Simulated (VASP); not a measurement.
ZnAu: single point with PBEsol

Crystal: ZnAu.

```
Zn Au
1.0
     3.05850    0.00000    0.00000
     0.00000    3.05850    0.00000
     0.00000    0.00000    3.05850
Zn Au
1 1
Direct
  0.50000 0.50000 0.50000
  0.00000 0.00000 0.00000
```

```json
{
  "Program": "VASP 6.6.1",
  "Task": "single point",
  "Functional": "PBEsol",
  "Potentials or basis": "VASP PAW PBE potentials, release 64 (Zn, Au)",
  "Cutoff": "500 eV",
  "k mesh": "11 × 11 × 11",
  "Occupations": "gaussian, width 0.0661 eV",
  "Spin": "non-collinear spin, zero start, spin-orbit coupling",
  "Starting moments": "[[0.0, 0.0, 0.0], [0.0, 0.0, 0.0]] μB"
}
```

The pressure is 11.1 GPa, the net moment is 0.00 μB per cell and the valence electrons inside the program's atomic spheres are Zn 10.86; Au 9.82.

Moments on the atoms (μB; x, y, z):
```
Zn  0.00 0.00 0.00
Au  0.00 0.00 0.00
```

It took 86 s on 1 thread of Intel Xeon 8481C, on a shared host, peak memory 0.25 GiB.

Caveat: the cell stands under pressure; the PAW data sets were made with another functional, which shifts forces and pressure a little.
